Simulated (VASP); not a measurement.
# H3W8C3S16 in VASP: single point with revPBE+D3(BJ)

Aim: the single point of H3W8C3S16 with revPBE+D3(BJ).

Everything below comes from runs of VASP 6.6.1. Logs are shortened: lines on timing, memory, paths and dates and some standing lists are left out, and cuts for length are marked.

## Step 1: The cell of the first run

The cell holds a slab with vacuum, 60 atoms: a = 12.612 Å, b = 12.612 Å, c = 18.640 Å, α = 90.00°, β = 90.00°, γ = 120.00°.

## Step 2: Single point, revPBE+D3(BJ)

Contents of INCAR:

```
SYSTEM = H3W8C3S16
PREC = Accurate ; ENCUT = 520
EDIFF = 1E-6 ; ISMEAR = 0
SIGMA = 0.03 ; LREAL = Auto
LASPH = .TRUE. ; NELM = 120
ALGO = Normal ; ISIF = 2
LWAVE = .FALSE. ; LCHARG = .FALSE.
GGA = RE ; IVDW = 12
NBANDS = 259 ; GGA_COMPAT = .FALSE.
NELMDL = -8
```

Contents of KPOINTS:

```
Automatic mesh
0
G
  1 1 1
  0 0 0
```

Contents of POSCAR:

```
H3W8C3S16
1.0
   12.6120000000      0.0000000000      0.0000000000
   -6.3060000000     10.9223123925      0.0000000000
    0.0000000000      0.0000000000     18.6400000000
W S C H
16 32 6 6
Direct
    0.0009040900      0.0005052900      0.2181800500
    0.0008470800      0.2505195500      0.2182708400
    0.0008846600      0.5005123800      0.2181813400
    0.0008024200      0.7504497200      0.2182379000
    0.2508793500      0.0005376300      0.2183879900
    0.2509117700      0.2504978600      0.2181767500
    0.2508668100      0.5005243800      0.2181737100
    0.2508679400      0.7504687700      0.2183861200
    0.5009017800      0.0005376500      0.2183831400
    0.5009018100      0.2505556100      0.2182348200
    0.5008640900      0.5004552200      0.2178821500
    0.5008728300      0.7504728800      0.2182310900
    0.7508853500      0.0005505600      0.2181767100
    0.7508906300      0.2505118600      0.2181813700
    0.7509138000      0.5005097200      0.2178867100
    0.7509252800      0.7504802500      0.2178829800
    0.1674912000      0.0839144600      0.3027816900
    0.1676170500      0.0837809400      0.1337730700
    0.1676379600      0.3338785500      0.3026972600
    0.1674761500      0.3337936000      0.1337587100
    0.1674715500      0.5837044700      0.3027804900
    0.1675874000      0.5839611500      0.1337704900
    0.1673584000      0.8337443600      0.3028381200
    0.1676312600      0.8338829200      0.1339076400
    0.4176420000      0.0840342400      0.3028558900
    0.4174982300      0.0837594800      0.1338844300
    0.4176583400      0.3341280700      0.3026055700
    0.4174469600      0.3335705900      0.1335824100
    0.4176540900      0.5836223200      0.3025755000
    0.4174408700      0.5839563200      0.1336052400
    0.4176369400      0.8337682200      0.3028465400
    0.4174930300      0.8339046200      0.1338869900
    0.6676692200      0.0839236700      0.3027769300
    0.6674223300      0.0838062300      0.1337736500
    0.6677386300      0.3341479400      0.3025886000
    0.6674120400      0.3335975800      0.1336093800
    0.6675402900      0.5838067800      0.3018075100
    0.6675455000      0.5838039900      0.1332703800
    0.6677630500      0.8337273100      0.3025548900
    0.6674252500      0.8339431600      0.1336300600
    0.9175156100      0.0837552100      0.3027131500
    0.9175952200      0.0839106900      0.1337482000
    0.9174978500      0.3339061200      0.3027311400
    0.9175710000      0.3338318200      0.1337335500
    0.9172452200      0.5836291800      0.3026069900
    0.9178009100      0.5839678400      0.1335944500
    0.9172651400      0.8337316000      0.3026017900
    0.9178234500      0.8339510800      0.1335965300
    0.7326121800      0.7117898000      0.4687211500
    0.7953646900      0.6466199200      0.4686933800
    0.7302182800      0.5187083900      0.4687261700
    0.6022923800      0.4559467900      0.4686865100
    0.5395158700      0.5210776900      0.4687047500
    0.6047058500      0.6490044900      0.4686842100
    0.7834268300      0.8116303100      0.4679307200
    0.8952136600      0.6956433600      0.4679309800
    0.7791914400      0.4678437200      0.4679465300
    0.5515321000      0.3560966800      0.4679178400
    0.4396787700      0.4721318400      0.4679131800
    0.5556577800      0.6998048900      0.4679002200
```

Potentials or basis: VASP PAW PBE potentials, release 64 (W_sv, S, C, H).

Started as:

```sh
> cat potpaw_PBE.64/W_sv/POTCAR potpaw_PBE.64/S/POTCAR potpaw_PBE.64/C/POTCAR potpaw_PBE.64/H/POTCAR > POTCAR
> mpirun -np 1 vasp_gam > vasp.out
```

OUTCAR:

```text
SYSTEM = H3W8C3S16
   PREC = Accurate
   ENCUT = 520
   EDIFF = 1E-6
   ISMEAR = 0
   LREAL = Auto
   LASPH = .TRUE.
   NELM = 120
   ISIF = 2
   GGA = RE
   IVDW = 12
   NELMDL = -8
 IVDW          = 12

 ion  position               nearest neighbor table
   1  0.001  0.001  0.218-  18 2.41  42 2.41  47 2.41  48 2.41  41 2.41  17 2.41   5 3.15   6 3.15
                            16 3.15   4 3.15  13 3.15   2 3.15
   2  0.001  0.251  0.218-  42 2.41  44 2.41  20 2.41  43 2.41  41 2.41  19 2.41  14 3.15  13 3.15
                             3 3.15   7 3.15   1 3.15   6 3.15
   3  0.001  0.501  0.218-  22 2.41  44 2.41  45 2.41  46 2.41  43 2.41  21 2.41  15 3.15   8 3.15
                             2 3.15   7 3.15   4 3.15  14 3.15
   4  0.001  0.750  0.218-  24 2.41  47 2.41  45 2.41  48 2.41  46 2.41  23 2.41  16 3.15  15 3.15
                             3 3.15   1 3.15   8 3.15   5 3.15
   5  0.251  0.001  0.218-  17 2.41  26 2.41  24 2.41  18 2.41  25 2.41  23 2.41   6 3.15   1 3.15
                            10 3.15   9 3.15   8 3.15   4 3.15
   6  0.251  0.250  0.218-  18 2.41  20 2.41  27 2.41  28 2.41  19 2.41  17 2.41   5 3.15  11 3.15
                            10 3.15   1 3.15   7 3.15   2 3.15
   7  0.251  0.501  0.218-  22 2.41  20 2.41  29 2.41  30 2.41  19 2.41  21 2.41   8 3.15   3 3.15
                            12 3.15   2 3.15  11 3.15   6 3.15
   8  0.251  0.750  0.218-  21 2.41  24 2.41  32 2.41  22 2.41  31 2.41  23 2.41   7 3.15   3 3.15
                            12 3.15   9 3.15   4 3.15   5 3.15
   9  0.501  0.001  0.218-  33 2.41  26 2.41  32 2.41  34 2.41  31 2.41  25 2.41  13 3.15  14 3.15
[... 51 lines left out ...]
  53  0.540  0.521  0.469-  59 1.09  52 1.40  54 1.40
  54  0.605  0.649  0.469-  60 1.09  49 1.40  53 1.40
  55  0.783  0.812  0.468-  49 1.09
  56  0.895  0.696  0.468-  50 1.09
  57  0.779  0.468  0.468-  51 1.09
  58  0.552  0.356  0.468-  52 1.09
  59  0.440  0.472  0.468-  53 1.09
  60  0.556  0.700  0.468-  54 1.09

  LATTYP: Found a hexagonal cell.
 ALAT       =    12.6120000000
 C/A-ratio  =     1.4779575008

  Lattice vectors:

 A1 = (  12.6120000000,   0.0000000000,   0.0000000000)
 A2 = (  -6.3060000000,  10.9223123925,   0.0000000000)
 A3 = (   0.0000000000,   0.0000000000,  18.6400000000)

Analysis of symmetry for initial positions (statically):
=====================================================================
 Subroutine PRICEL returns:
 Original cell was already a primitive cell.

 Routine SETGRP: Setting up the symmetry group for a
 hexagonal supercell.

 Subroutine GETGRP returns: Found  1 space group operations
 (whereof  1 operations were pure point group operations)
 out of a pool of 24 trial point group operations.

The static configuration has the point symmetry C_1 .

Analysis of symmetry for dynamics (positions and initial velocities):
=====================================================================
 Subroutine PRICEL returns:
 Original cell was already a primitive cell.

 Routine SETGRP: Setting up the symmetry group for a
 hexagonal supercell.

 Subroutine GETGRP returns: Found  1 space group operations
 (whereof  1 operations were pure point group operations)
 out of a pool of 24 trial point group operations.

The dynamic configuration has the point symmetry C_1 .

 Subroutine INISYM returns: Found  1 space group operations
 (whereof  1 operations are pure point group operations),
 and found     1 'primitive' translations

----------------------------------------------------------------------------------------

                                     Primitive cell

  volume of cell :    2567.7011

  direct lattice vectors                    reciprocal lattice vectors
    12.612000000  0.000000000  0.000000000     0.079289565  0.045777852  0.000000000
    -6.306000000 10.922312393  0.000000000     0.000000000  0.091555704  0.000000000
     0.000000000  0.000000000 18.640000000     0.000000000  0.000000000  0.053648069

[... 129 lines left out ...]

 KPOINTS: Automatic mesh

Automatic generation of k-mesh.
 Grid dimensions read from file:
 generate k-points for:    1    1    1

 Generating k-lattice:

  Cartesian coordinates                     Fractional coordinates (reciprocal lattice)
     0.079289565  0.045777852  0.000000000     1.000000000  0.000000000  0.000000000
     0.000000000  0.091555704  0.000000000     0.000000000  1.000000000  0.000000000
     0.000000000  0.000000000  0.053648069     0.000000000  0.000000000  1.000000000

  Length of vectors
     0.091555704  0.091555704  0.053648069

  Shift w.r.t. Gamma in fractional coordinates (k-lattice)
     0.000000000  0.000000000  0.000000000

 Subroutine IBZKPT returns following result:
 ===========================================

 Found      1 irreducible k-points:

 Following reciprocal coordinates:
            Coordinates               Weight
  0.000000  0.000000  0.000000      1.000000
   k-points           NKPTS =      1   k-points in BZ     NKDIM =      1   number of bands    NBANDS=    259
   number of dos      NEDOS =    301   number of ions     NIONS =     60
   total plane-waves  NPLWV = ******
   dimension x,y,z NGX =    96 NGY =   96 NGZ =  140
   dimension x,y,z NGXF=   192 NGYF=  192 NGZF=  280
   ions per type =              16  32   6   6
   NGX,Y,Z   is equivalent  to a cutoff of  12.65, 12.65, 12.49 a.u.
   NGXF,Y,Z  is equivalent  to a cutoff of  25.31, 25.31, 24.97 a.u.
 SYSTEM =  H3W8C3S16
   PREC   = accura    normal or accurate (medium, high low for compatibility)
   ISTART =      0    job   : 0-new  1-cont  2-samecut
   ICHARG =      2    charge: 1-file 2-atom 10-const
   ISPIN  =      1    spin polarized calculation?
   LNONCOLLINEAR =      F non collinear calculations
   LSORBIT =      F    spin-orbit coupling
   LASPH  =      T    aspherical Exc in radial PAW
   ENCUT  =  520.0 eV  38.22 Ry    6.18 a.u.  23.45 23.45 34.66*2*pi/ulx,y,z
   NELM   =    120;   NELMIN=  2; NELMDL= -8     # of ELM steps
   EDIFF  = 0.1E-05   stopping-criterion for ELM
   LREAL  =      T    real-space projection
   EDIFFG = 0.1E-04   stopping-criterion for IOM
   NSW    =      0    number of steps for IOM
   IBRION =     -1    ionic relax: 0-MD 1-quasi-New 2-CG
   NFREE  =      0    steps in history (QN), initial steepest desc. (CG)
   ISIF   =      2    stress and relaxation
   ISYM   =      2    0-nonsym 1-usesym 2-fastsym
   POTIM  = 0.5000    time-step for ionic-motion
   TEBEG  =    0.0;   TEEND  =   0.0 temperature during run
   PSTRESS=    0.0 pullay stress
   NELECT =     446.0000    total number of electrons
   NUPDOWN=      -1.0000    fix difference up-down
   EMIN   =  10.00;   EMAX   =-10.00  energy-range for DOS
   EFERMI =   0.00;   METHOD = LEGACY
   ISMEAR =     0;   SIGMA  =   0.03  broadening in eV -4-tet -1-fermi 0-gaus
   EFERMI_NEDOS =   21; number of points for ismear=-14 and -15
   IALGO  =     38    algorithm
   IMIX   =      4    mixing-type and parameters
     AMIX     =   0.40;   BMIX     =  1.00
     AMIX_MAG =   1.60;   BMIX_MAG =  1.00
  volume/ion in A,a.u.               =      42.80       288.80
  Fermi-wavevector in a.u.,A,eV,Ry     =   0.913422  1.726118 11.351890  0.834340
  Thomas-Fermi vector in A             =   2.037932
   LORBIT       =      0    0 simple, 1 ext, 2 COOP (PROOUT), +10 PAW based schemes
   GGA     = RE    functional components
   LHFCALC =     F    Hartree Fock is set to
   AEXX    =    0.0000 exact exchange contribution
   IVDW    =    12    specifies the selected vdW correction
   LEPSILON=     F    determine dielectric tensor
   LRPA    =     F    only Hartree local field effects (RPA)
 non-spin polarized calculation
 Gauss-broadening in eV      SIGMA  =   0.03
  energy-cutoff  :      520.00
  volume of cell :     2567.70
 maximum number of plane-waves:     34580
 NGX is ok and might be reduce to    96
   NGX = 47   NGY = 47   NGZ = 69

 number of electron     445.9999932 magnetization

 Free energy of the ion-electron system (eV)
  ---------------------------------------------------
  ext. energy  EPLUGINS =         0.00000000
  ---------------------------------------------------
  free energy    TOTEN  =      -437.40573291 eV

  energy without entropy =     -437.40573291  energy(sigma->0) =     -437.40573291

 E-fermi :  -0.8822     XC(G=0):  -4.5462

 val. band max:       -1.2625627566   @ k =   0.0000   0.0000   0.0000
 cond. band min:       1.1586473860   @ k =   0.0000   0.0000   0.0000
 fundamental gap:      2.4212101426
 Fermi energy:        -0.8821983407

 k-point     1 :       0.0000    0.0000    0.0000
  band No.  band energies     occupation
      1     -75.1317      2.00000
      2     -75.1249      2.00000
      3     -75.1233      2.00000
      4     -75.1232      2.00000
      5     -75.1194      2.00000
      6     -75.1194      2.00000
[... 227 lines left out ...]
    234       1.3546      0.00000
    235       1.3552      0.00000
 [bands above 235 left out]

------------------------ aborting loop because EDIFF is reached ----------------------------------------

 Edisp (eV)  -31.79768

 E6    (eV) :    -9.4672

 E8    (eV) :   -22.3304

  FORCE on cell =-STRESS in cart. coord.  units (eV):
  Direction    XX          YY          ZZ          XY          YZ          ZX
  --------------------------------------------------------------------------------------
  -------------------------------------------------------------------------------------
  Total      -2.80832    -2.80232    -1.35540    -0.01565    -0.00151    -0.00077
  in kB      -1.75232    -1.74858    -0.84573    -0.00977    -0.00094    -0.00048
  external pressure =       -1.45 kB  Pullay stress =        0.00 kB

 VOLUME and BASIS-vectors are now :
 -----------------------------------------------------------------------------
  energy-cutoff  :      520.00
  volume of cell :     2567.70
      direct lattice vectors                 reciprocal lattice vectors
    12.612000000  0.000000000  0.000000000     0.079289565  0.045777852  0.000000000
    -6.306000000 10.922312393  0.000000000     0.000000000  0.091555704  0.000000000
     0.000000000  0.000000000 18.640000000     0.000000000  0.000000000  0.053648069

 POSITION                                       TOTAL-FORCE (eV/Angst)
 -----------------------------------------------------------------------------------
      0.00822      0.00552      4.06688         0.000391     -0.003962      0.004735
     -1.56909      2.73625      4.06857         0.008293     -0.002093     -0.000708
     -3.14507      5.46675      4.06690        -0.003288      0.005414      0.004411
     -4.72222      8.19665      4.06795        -0.003631     -0.000426      0.010824
      3.16070      0.00587      4.07075        -0.002487     -0.003264      0.000064
      1.58486      2.73602      4.06681        -0.002330     -0.002188      0.004342
[... 52 lines left out ...]
      2.56797      5.15677      8.72190         0.004360      0.000301     -0.013068
      2.59499      7.64349      8.72166         0.005700      0.001294     -0.012381
 -----------------------------------------------------------------------------------
    total drift:                               -0.034549     -0.023619      0.001857

  FREE ENERGIE OF THE ION-ELECTRON SYSTEM (eV)
  ---------------------------------------------------
  free  energy   TOTEN  =      -469.2034115418 eV

  energy  without entropy=     -469.2034115418  energy(sigma->0) =     -469.20341154
```

It took 42 min on 1 thread of Intel Xeon 8259CL, shared host; peak memory 2.1 GiB.

Results:

| Property | Result |
| --- | --- |
| Free energy | -469.2034 eV |
| Largest force | 0.198 eV/Å |
| Band gap on the k mesh | 2.42 eV |
| Dispersion energy per atom | -0.530 eV |

Forces in eV/Å, atoms in the order of the input:
```
W    0.000 -0.004  0.005
W    0.008 -0.002 -0.001
W   -0.003  0.005  0.004
W   -0.004  0.000  0.011
W   -0.002 -0.003  0.000
W   -0.002 -0.002  0.004
W    0.005  0.001  0.004
W   -0.004  0.001  0.000
W    0.001 -0.001  0.000
W    0.000  0.010  0.010
W    0.011  0.013  0.026
W    0.015 -0.004  0.010
W   -0.002 -0.012  0.004
W   -0.011 -0.001  0.004
W   -0.017  0.002  0.027
W   -0.011 -0.010  0.027
S   -0.001  0.000  0.012
S    0.001  0.001 -0.008
S    0.002  0.002  0.014
S    0.002  0.003 -0.010
S    0.001  0.000  0.012
S    0.003  0.001 -0.009
S   -0.003 -0.002  0.013
S    0.002  0.001 -0.008
S    0.000  0.002  0.010
S    0.002  0.001 -0.006
S    0.007  0.014  0.017
S   -0.001  0.004 -0.006
S    0.015  0.002  0.020
S    0.001  0.000 -0.009
S    0.004 -0.003  0.011
S    0.003 -0.001 -0.006
S    0.002 -0.001  0.012
S    0.003  0.000 -0.009
S   -0.007  0.013  0.020
S    0.002  0.003 -0.010
S    0.002  0.003  0.034
S    0.000  0.001 -0.011
S    0.006 -0.013  0.023
S    0.002 -0.001 -0.012
S   -0.002 -0.003  0.011
S   -0.001  0.000 -0.008
S   -0.003  0.000  0.010
S    0.001  0.000 -0.006
S   -0.017  0.001  0.017
S   -0.001  0.000 -0.008
S   -0.009 -0.016  0.017
S   -0.002 -0.001 -0.007
C   -0.001  0.185 -0.033
C    0.165  0.093 -0.024
C    0.154 -0.093 -0.033
C    0.009 -0.189 -0.028
C   -0.157 -0.086 -0.033
C   -0.176  0.085 -0.027
H    0.003 -0.004 -0.013
H   -0.002 -0.004 -0.013
H   -0.002  0.003 -0.013
H   -0.005  0.005 -0.013
H    0.004  0.000 -0.013
H    0.006  0.001 -0.012
```

Caveat: the k points lie up to 0.58 Å⁻¹ apart; there is no dipole correction, which matters where the two faces differ; the PAW data sets were made with another functional, which shifts forces and pressure a little; spin-orbit coupling is left out, which moves the levels of the heavy elements.
